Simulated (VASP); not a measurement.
Write the native input for VASP 6.6.1 that does the following.

| Quantity | Value |
| --- | --- |
| Task | single point |
| Functional | PBEsol |
| Potentials or basis | VASP PAW PBE potentials, release 64 (Co, Si) |
| Cutoff | 520 eV |
| k mesh | 10 × 10 × 10 |
| Occupations | gaussian, width 0.15 eV |
| Spin | no spin polarisation |
| Dipole correction | no |
| Further INCAR settings | ALGO = Normal; EDIFF = 1e-06; NBANDS = 36 |

The structure of CoSi lies in POSCAR:

```
CoSi
1.0
    4.3858255181      0.0000000000      0.0000000000
    0.0000000000      4.3858255181      0.0000000000
    0.0000000000      0.0000000000      4.3858255181
Co Si
4 4
Direct
    0.1719726854      0.1719726854      0.1719726854
    0.3640772921      0.8460182051      0.6207015174
    0.6207015174      0.3640772921      0.8460182051
    0.8460182051      0.6207015174      0.3640772921
    0.8520336291      0.8520336291      0.8520336291
    0.6618145397      0.1486218093      0.3317181199
    0.3317181199      0.6618145397      0.1486218093
    0.1486218093      0.3317181199      0.6618145397
```

This cell differs from its parent crystal: atoms displaced along a vibrational mode.

One way to write it, as run:

INCAR

```
SYSTEM = CoSi
PREC = Accurate ; ENCUT = 520
EDIFF = 1E-6 ; ISMEAR = 0
SIGMA = 0.15 ; LREAL = .False.
LASPH = .True. ; NELM = 100
ALGO = Normal ; ISIF = 2
LWAVE = .False. ; LCHARG = .True.
GGA = PS ; LELF = .True.
LVHAR = .True. ; NBANDS = 36
```

KPOINTS

```
regular mesh
0
Gamma
  10 10 10
  0 0 0
```

Potentials or basis: VASP PAW PBE potentials, release 64 (Co, Si).

Launch:

```sh
$ cat potpaw_PBE.64/Co/POTCAR potpaw_PBE.64/Si/POTCAR > POTCAR
$ mpirun -np 1 vasp_std > vasp.out
```

Results of the run:

```
Pressure               : 3.4 GPa
Largest force          : 2.605 eV/Å
Band gap on the k mesh : zero (bands 26 and 27 overlap by 0.31 eV)
```

Caveat: the cell differs from its parent crystal (atoms displaced along a vibrational mode); the cell stands under pressure; the PAW data sets were made with another functional, which shifts forces and pressure a little.

It took 5 min on 1 thread of Intel(R) Xeon(R) 6975P-C (Granite Rapids), on a shared host, peak memory 0.5 GiB.
